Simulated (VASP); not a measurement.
# HfS2 in VASP: single point with PBE+D4

Aim: the single point of HfS2 with PBE+D4.

All numbers are computed with VASP 6.6.1; they aren't measurements. Logs are shortened: lines on timing, memory, paths and dates and some standing lists are left out, and cuts for length are marked.

**1. The cell of the first run**

The cell holds a slab with vacuum, 3 atoms: a = 3.595 Å, b = 3.595 Å, c = 22.480 Å, α = 90.00°, β = 90.00°, γ = 120.00°.

**2. Single point, PBE+D4**

Input file INCAR:

```
ALGO = Normal
DIPOL = 0.5 0.5 0.403
EDIFF = 1E-6
ENCUT = 400
GGA = PE
GGA_COMPAT = False
IDIPOL = 3
ISIF = 2
ISMEAR = 0
IVDW = 13
LASPH = True
LCHARG = False
LDIPOL = True
LREAL = False
LWAVE = False
NBANDS = 18
NELM = 120
NELMDL = -8
PREC = Accurate
SIGMA = 0.04
```

Input file KPOINTS:

```
k-points
0
Gamma
  12 12 1
```

Input file POSCAR:

```
HfS2
1.0
    3.5953302845      0.0000000000      0.0000000000
   -1.7976651423      3.1136473614      0.0000000000
    0.0000000000      0.0000000000     22.4800000000
S Hf
2 1
Direct
    0.3333333333      0.6666666667      0.3374443132
    0.6666666667      0.3333333333      0.4679779767
    0.0000000000      0.0000000000      0.4025442473
```

Potentials or basis: VASP PAW PBE potentials, release 64 (S, Hf_pv).

Started as:

```
$ cat potpaw_PBE.64/S/POTCAR potpaw_PBE.64/Hf_pv/POTCAR > POTCAR
$ mpirun -np 1 vasp_std > vasp.out
```

OUTCAR:

```text
EDIFF = 1E-6
   ENCUT = 400
   GGA = PE
   ISIF = 2
   ISMEAR = 0
   IVDW = 13
   LASPH = True
   LREAL = False
   NELM = 120
   NELMDL = -8
   PREC = Accurate

 ion  position               nearest neighbor table
   1  0.333  0.667  0.337-   3 2.54   3 2.54   3 2.54
   2  0.667  0.333  0.468-   3 2.54   3 2.54   3 2.54
   3  0.000  0.000  0.403-   1 2.54   1 2.54   1 2.54   2 2.54   2 2.54   2 2.54

  LATTYP: Found a hexagonal cell.
 ALAT       =     3.5953302845
 C/A-ratio  =     6.2525549035

  Lattice vectors:

 A1 = (   3.5953302845,   0.0000000000,   0.0000000000)
 A2 = (  -1.7976651423,   3.1136473614,   0.0000000000)
 A3 = (   0.0000000000,   0.0000000000,  22.4800000000)

Analysis of symmetry for initial positions (statically):
=====================================================================
 Subroutine PRICEL returns:
 Original cell was already a primitive cell.

 Routine SETGRP: Setting up the symmetry group for a
 hexagonal supercell.

 Subroutine GETGRP returns: Found  6 space group operations
 (whereof  6 operations were pure point group operations)
 out of a pool of 24 trial point group operations.

The static configuration has the point symmetry C_3v.

Analysis of symmetry for dynamics (positions and initial velocities):
=====================================================================
 Subroutine PRICEL returns:
 Original cell was already a primitive cell.

 Routine SETGRP: Setting up the symmetry group for a
 hexagonal supercell.

 Subroutine GETGRP returns: Found  6 space group operations
 (whereof  6 operations were pure point group operations)
 out of a pool of 24 trial point group operations.

The dynamic configuration has the point symmetry C_3v.

 Subroutine INISYM returns: Found  6 space group operations
 (whereof  6 operations are pure point group operations),
 and found     1 'primitive' translations

----------------------------------------------------------------------------------------

                                     Primitive cell

  volume of cell :     251.6544

  direct lattice vectors                    reciprocal lattice vectors
     3.595330285  0.000000000  0.000000000     0.278138563  0.160583374  0.000000000
    -1.797665142  3.113647361  0.000000000     0.000000000  0.321166749  0.000000000
     0.000000000  0.000000000 22.480000000     0.000000000  0.000000000  0.044483986

  length of vectors
     3.595330285  3.595330285 22.480000000     0.321166749  0.321166749  0.044483986

  position of ions in fractional coordinates (direct lattice)
     0.333333333  0.666666667  0.337444313
     0.666666667  0.333333333  0.467977977
     0.000000000  0.000000000  0.402544247

  ion indices of the primitive-cell ions
   primitive index   ion index
                 1           1
                 2           2
                 3           3

----------------------------------------------------------------------------------------

 KPOINTS: k-points

Automatic generation of k-mesh.
 Grid dimensions read from file:
 generate k-points for:   12   12    1

 Generating k-lattice:

  Cartesian coordinates                     Fractional coordinates (reciprocal lattice)
     0.023178214  0.013381948  0.000000000     0.083333333  0.000000000  0.000000000
     0.000000000  0.026763896  0.000000000     0.000000000  0.083333333  0.000000000
     0.000000000  0.000000000  0.044483986     0.000000000  0.000000000  1.000000000

  Length of vectors
     0.026763896  0.026763896  0.044483986

  Shift w.r.t. Gamma in fractional coordinates (k-lattice)
     0.000000000  0.000000000  0.000000000

 Subroutine IBZKPT returns following result:
 ===========================================

 Found     19 irreducible k-points:

 Following reciprocal coordinates:
            Coordinates               Weight
  0.000000  0.000000  0.000000      1.000000
  0.083333 -0.000000  0.000000      6.000000
  0.166667  0.000000  0.000000      6.000000
  0.250000  0.000000  0.000000      6.000000
  0.333333  0.000000  0.000000      6.000000
  0.416667 -0.000000  0.000000      6.000000
[... 11 lines left out ...]
  0.333333  0.250000  0.000000     12.000000
  0.333333  0.333333  0.000000      2.000000
   k-points           NKPTS =     19   k-points in BZ     NKDIM =     19   number of bands    NBANDS=     18
   number of dos      NEDOS =    301   number of ions     NIONS =      3
   total plane-waves  NPLWV =  86400
   dimension x,y,z NGX =    24 NGY =   24 NGZ =  150
   dimension x,y,z NGXF=    48 NGYF=   48 NGZF=  300
   ions per type =               2   1
   NGX,Y,Z   is equivalent  to a cutoff of  11.10, 11.10, 11.09 a.u.
   NGXF,Y,Z  is equivalent  to a cutoff of  22.19, 22.19, 22.19 a.u.
 SYSTEM =  unknown system
   PREC   = accura    normal or accurate (medium, high low for compatibility)
   ISTART =      0    job   : 0-new  1-cont  2-samecut
   ICHARG =      2    charge: 1-file 2-atom 10-const
   ISPIN  =      1    spin polarized calculation?
   LNONCOLLINEAR =      F non collinear calculations
   LSORBIT =      F    spin-orbit coupling
   LASPH  =      T    aspherical Exc in radial PAW
   ENCUT  =  400.0 eV  29.40 Ry    5.42 a.u.   5.86  5.86 36.66*2*pi/ulx,y,z
   NELM   =    120;   NELMIN=  2; NELMDL= -8     # of ELM steps
   EDIFF  = 0.1E-05   stopping-criterion for ELM
   LREAL  =      F    real-space projection
   EDIFFG = 0.1E-04   stopping-criterion for IOM
   NSW    =      0    number of steps for IOM
   IBRION =     -1    ionic relax: 0-MD 1-quasi-New 2-CG
   NFREE  =      0    steps in history (QN), initial steepest desc. (CG)
   ISIF   =      2    stress and relaxation
   ISYM   =      2    0-nonsym 1-usesym 2-fastsym
   POTIM  = 0.5000    time-step for ionic-motion
   TEBEG  =    0.0;   TEEND  =   0.0 temperature during run
   PSTRESS=    0.0 pullay stress
   NELECT =      22.0000    total number of electrons
   NUPDOWN=      -1.0000    fix difference up-down
   EMIN   =  10.00;   EMAX   =-10.00  energy-range for DOS
   EFERMI =   0.00;   METHOD = LEGACY
   ISMEAR =     0;   SIGMA  =   0.04  broadening in eV -4-tet -1-fermi 0-gaus
   EFERMI_NEDOS =   21; number of points for ismear=-14 and -15
   IALGO  =     38    algorithm
   IMIX   =      4    mixing-type and parameters
     AMIX     =   0.40;   BMIX     =  1.00
     AMIX_MAG =   1.60;   BMIX_MAG =  1.00
  volume/ion in A,a.u.               =      83.88       566.08
  Fermi-wavevector in a.u.,A,eV,Ry     =   0.726576  1.373029  7.182683  0.527912
  Thomas-Fermi vector in A             =   1.817583
   LORBIT       =      0    0 simple, 1 ext, 2 COOP (PROOUT), +10 PAW based schemes
   GGA     = PE    functional components
   LHFCALC =     F    Hartree Fock is set to
   AEXX    =    0.0000 exact exchange contribution
   IVDW    =    13    specifies the selected vdW correction
   LEPSILON=     F    determine dielectric tensor
   LRPA    =     F    only Hartree local field effects (RPA)
 non-spin polarized calculation
 Gauss-broadening in eV      SIGMA  =   0.04
  energy-cutoff  :      400.00
  volume of cell :      251.65
 maximum number of plane-waves:      4600
 NGX is ok and might be reduce to    24
   NGX = 11   NGY = 11   NGZ = 73

 dipolmoment           0.000000      0.000000     -0.000001 electrons x Angstroem

 number of electron      22.0000001 magnetization

 dipolmoment           0.000000      0.000000      0.001537 electrons x Angstroem

 Free energy of the ion-electron system (eV)
  ---------------------------------------------------
  ext. energy  EPLUGINS =         0.00000000
  ---------------------------------------------------
  free energy    TOTEN  =       -22.90980755 eV

  energy without entropy =      -22.90980755  energy(sigma->0) =      -22.90980755

 E-fermi :  -3.5647     XC(G=0):  -2.9925

 val. band max:       -3.7647007125   @ k =   0.0000   0.0000   0.0000
 cond. band min:      -2.6242194649   @ k =   0.5000   0.0000   0.0000
 fundamental gap:      1.1404812476
 Fermi energy:        -3.5647389040

 k-point     1 :       0.0000    0.0000    0.0000
  band No.  band energies     occupation
      1     -34.4179      2.00000
      2     -34.3041      2.00000
      3     -34.3041      2.00000
      4     -16.6832      2.00000
      5     -15.3011      2.00000
      6      -7.9773      2.00000
[... 10 lines left out ...]
     17       1.9062      0.00000
     18       2.1569      0.00000

 k-point     2 :       0.0833   -0.0000    0.0000
  band No.  band energies     occupation
      1     -34.4151      2.00000
      2     -34.3185      2.00000
      3     -34.3073      2.00000
      4     -16.6005      2.00000
      5     -15.3041      2.00000
      6      -7.8841      2.00000
[... 10 lines left out ...]
     17       1.8680      0.00000
     18       2.3233      0.00000

 k-point     3 :       0.1667    0.0000    0.0000
  band No.  band energies     occupation
      1     -34.4075      2.00000
      2     -34.3575      2.00000
      3     -34.3161      2.00000
      4     -16.3679      2.00000
      5     -15.3113      2.00000
      6      -7.6326      2.00000
[... 10 lines left out ...]
     17       2.3596      0.00000
     18       2.7349      0.00000

 k-point     4 :       0.2500    0.0000    0.0000
  band No.  band energies     occupation
      1     -34.4112      2.00000
      2     -34.3962      2.00000
      3     -34.3281      2.00000
      4     -16.0362      2.00000
      5     -15.3127      2.00000
      6      -7.4498      2.00000
[... 10 lines left out ...]
     17       2.9816      0.00000
     18       3.2668      0.00000

 k-point     5 :       0.3333    0.0000    0.0000
  band No.  band energies     occupation
      1     -34.4628      2.00000
      2     -34.3862      2.00000
      3     -34.3401      2.00000
      4     -15.7152      2.00000
      5     -15.2675      2.00000
      6      -7.8440      2.00000
[... 10 lines left out ...]
     17       2.9560      0.00000
     18       3.7802      0.00000

 k-point     6 :       0.4167   -0.0000    0.0000
  band No.  band energies     occupation
      1     -34.5006      2.00000
      2     -34.3785      2.00000
      3     -34.3488      2.00000
      4     -15.5648      2.00000
      5     -15.1170      2.00000
      6      -8.3809      2.00000
[... 10 lines left out ...]
     17       2.9703      0.00000
     18       3.0814      0.00000

 k-point     7 :       0.5000    0.0000    0.0000
  band No.  band energies     occupation
      1     -34.5143      2.00000
      2     -34.3757      2.00000
      3     -34.3520      2.00000
      4     -15.5392      2.00000
      5     -15.0229      2.00000
      6      -8.5989      2.00000
[... 10 lines left out ...]
     17       2.5913      0.00000
     18       3.7221      0.00000

 k-point     8 :       0.0833    0.0833    0.0000
  band No.  band energies     occupation
      1     -34.4099      2.00000
      2     -34.3445      2.00000
      3     -34.3141      2.00000
      4     -16.4426      2.00000
      5     -15.3095      2.00000
      6      -7.7083      2.00000
[... 10 lines left out ...]
     17       2.2369      0.00000
     18       2.6098      0.00000
[... 124 lines left out ...]
     17       3.7848      0.00000
     18       4.1053      0.00000

 k-point    15 :       0.3333    0.1667    0.0000
  band No.  band energies     occupation
      1     -34.4871      2.00000
      2     -34.3808      2.00000
      3     -34.3749      2.00000
      4     -15.4198      2.00000
      5     -15.1616      2.00000
      6      -8.0943      2.00000
[... 10 lines left out ...]
     17       3.5040      0.00000
     18       3.9816      0.00000

 k-point    16 :       0.4167    0.1667    0.0000
  band No.  band energies     occupation
      1     -34.4961      2.00000
      2     -34.3856      2.00000
      3     -34.3734      2.00000
      4     -15.4063      2.00000
      5     -15.0718      2.00000
      6      -8.2669      2.00000
[... 10 lines left out ...]
     17       3.6357      0.00000
     18       3.8921      0.00000

 k-point    17 :       0.2500    0.2500    0.0000
  band No.  band energies     occupation
      1     -34.4741      2.00000
      2     -34.3937      2.00000
      3     -34.3754      2.00000
      4     -15.3099      2.00000
      5     -15.2777      2.00000
      6      -7.8012      2.00000
[... 10 lines left out ...]
     17       4.0788      0.00000
     18       4.3279      0.00000

 k-point    18 :       0.3333    0.2500    0.0000
  band No.  band energies     occupation
      1     -34.4757      2.00000
      2     -34.4149      2.00000
      3     -34.3721      2.00000
      4     -15.2849      2.00000
      5     -15.1451      2.00000
      6      -7.8829      2.00000
[... 10 lines left out ...]
     17       4.0745      0.00000
     18       4.5348      0.00000

 k-point    19 :       0.3333    0.3333    0.0000
  band No.  band energies     occupation
      1     -34.4498      2.00000
      2     -34.4494      2.00000
      3     -34.3708      2.00000
      4     -15.2019      2.00000
      5     -15.1724      2.00000
      6      -7.5495      2.00000
[... 10 lines left out ...]
     17       4.1461      0.00000
     18       5.3970      0.00000

------------------------ aborting loop because EDIFF is reached ----------------------------------------

 vacuum level on the upper side and lower side of the slab       (xc-potential included)        -0.125        -0.148

  DFT-D4 for vdW energy calculation

  Edisp (eV):   -0.59545

  FORCE on cell =-STRESS in cart. coord.  units (eV):
  Direction    XX          YY          ZZ          XY          YZ          ZX
  --------------------------------------------------------------------------------------
  -------------------------------------------------------------------------------------
  Total       0.25696     0.25696    -0.32071    -0.00000     0.00000    -0.00000
  in kB       1.63599     1.63599    -2.04183    -0.00000     0.00000    -0.00000
  external pressure =        0.41 kB  Pullay stress =        0.00 kB

 VOLUME and BASIS-vectors are now :
 -----------------------------------------------------------------------------
  energy-cutoff  :      400.00
  volume of cell :      251.65
      direct lattice vectors                 reciprocal lattice vectors
     3.595330285  0.000000000  0.000000000     0.278138563  0.160583374  0.000000000
    -1.797665142  3.113647361  0.000000000     0.000000000  0.321166749  0.000000000
     0.000000000  0.000000000 22.480000000     0.000000000  0.000000000  0.044483986

 POSITION                                       TOTAL-FORCE (eV/Angst)
 -----------------------------------------------------------------------------------
     -0.00000      2.07576      7.58575         0.000000      0.000000      0.068511
      1.79767      1.03788     10.52014        -0.000000     -0.000000     -0.136932
      0.00000      0.00000      9.04919         0.000000     -0.000000      0.068421
 -----------------------------------------------------------------------------------
    total drift:                                0.000000      0.000000     -0.000952

  FREE ENERGIE OF THE ION-ELECTRON SYSTEM (eV)
  ---------------------------------------------------
  free  energy   TOTEN  =       -23.5052620657 eV

  energy  without entropy=      -23.5052620657  energy(sigma->0) =      -23.50526207

 vacuum level on the upper side and lower side of the slab         2.406         2.381
```

It took 61 s on 1 thread of Intel Xeon 8481C, shared host; peak memory 0.28 GiB.

What came out:

| Item | Value |
| --- | --- |
| Free energy | -23.5053 eV |
| Largest force | 0.137 eV/Å |
| Band gap on the k mesh | 1.14 eV (least direct gap 2.07 eV) |
| Dispersion energy per atom | -0.198 eV |

Forces on the atoms (eV/Å):
```
S    0.000  0.000  0.069
S    0.000  0.000 -0.137
Hf   0.000  0.000  0.068
```

Caveat: spin-orbit coupling is left out, which moves the levels of the heavy elements.
